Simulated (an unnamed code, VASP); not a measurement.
**Cu in VASP and in the unnamed code**

File INCAR:

```
SYSTEM = Cu
PREC     = Accurate       ! precision mode
ENCUT    = 820            ! plane-wave cutoff, eV
EDIFF    = 1E-6           ! SCF threshold, eV
ISMEAR   = -1             ! smearing method
SIGMA    = 0.1            ! smearing width, eV
LREAL    = .False.        ! projectors in reciprocal space
LASPH    = .True.         ! aspherical terms in the spheres
NELM     = 120            ! most SCF steps
ALGO     = Normal         ! electronic algorithm
ISIF     = 2              ! what is computed and relaxed
LWAVE    = .False.        ! write WAVECAR
LCHARG   = .False.        ! write CHGCAR
GGA      = CA             ! functional
NBANDS   = 46             ! bands
GGA_COMPAT= .False.
```

KPOINTS

```
regular mesh
0
Gamma
  7 7 2
  0 0 0
```

File POSCAR:

```
Cu
1.0
    2.5307600000      0.0000000000      0.0000000000
   -1.2653800000      2.1917100000      0.0000000000
    0.0000000000      0.0000000000      8.2618200000
Cu
4
Direct
    0.9952300000      0.0002200000      0.9983600000
    0.3277700000      0.6622900000      0.2501700000
    0.0056100000      0.0010200000      0.4991700000
    0.6601900000      0.3208400000      0.7476592259
```

Input for the unnamed code:

```yaml
crystal:
  lattice:
    - [2.53076, 0.0, 0.0]
    - [-1.26538, 2.19171, 0.0]
    - [0.0, 0.0, 8.26182]
  atoms:
    - { symbol: Cu, position: [0.99523, 0.00022, 0.99836] }
    - { symbol: Cu, position: [0.32777, 0.66229, 0.25017] }
    - { symbol: Cu, position: [0.00561, 0.00102, 0.49917] }
    - { symbol: Cu, position: [0.66019, 0.32084, 0.7476592258848535] }
basis:
  ecutwfc: 540.0
  xc_grid: 2
kpoints:
  mp_grid:
    grid: [7, 7, 2]
hamiltonian:
  xc: lda
scf:
  convergence:
    dr2_threshold: 1.0e-09
  occupations:
    method: fermi_dirac
    width: 0.1
output:
  forces: true
  stress: true
```

Alike in both runs: task single point; functional LDA; k mesh 7 × 7 × 2; occupations fermi-dirac, width 0.1 eV; no spin polarisation.

|  | VASP | unnamed code |
| --- | --- | --- |
| version | VASP 6.6.1 | unnamed code |
| potentials or method | VASP PAW LDA potentials, release 64 (Cu_sv_GW), cutoff 820 eV | plane waves, PAW |
| valence electrons in the cell | 76 | 76 |

VASP gave:

* pressure (GPa): -9.9
* traceless stress, the component that is largest in VASP (GPa): -0.18
* rms of the force components (eV/Å): 0.042

Problem. Which values does the unnamed code return?

Solution. Pressure (GPa): -8.8; traceless stress, the component that is largest in VASP (GPa): -0.18; rms of the force components (eV/Å): 0.041.

LDA's correlation is that of Perdew and Zunger in VASP and of Perdew and Wang (1992) in the unnamed code. Atom by atom the forces differ by 0.001 eV/Å (rms over components). The unnamed code's warnings: stress scf threshold loose.

The k mesh is coarse, so the values compare programs but aren't converged.
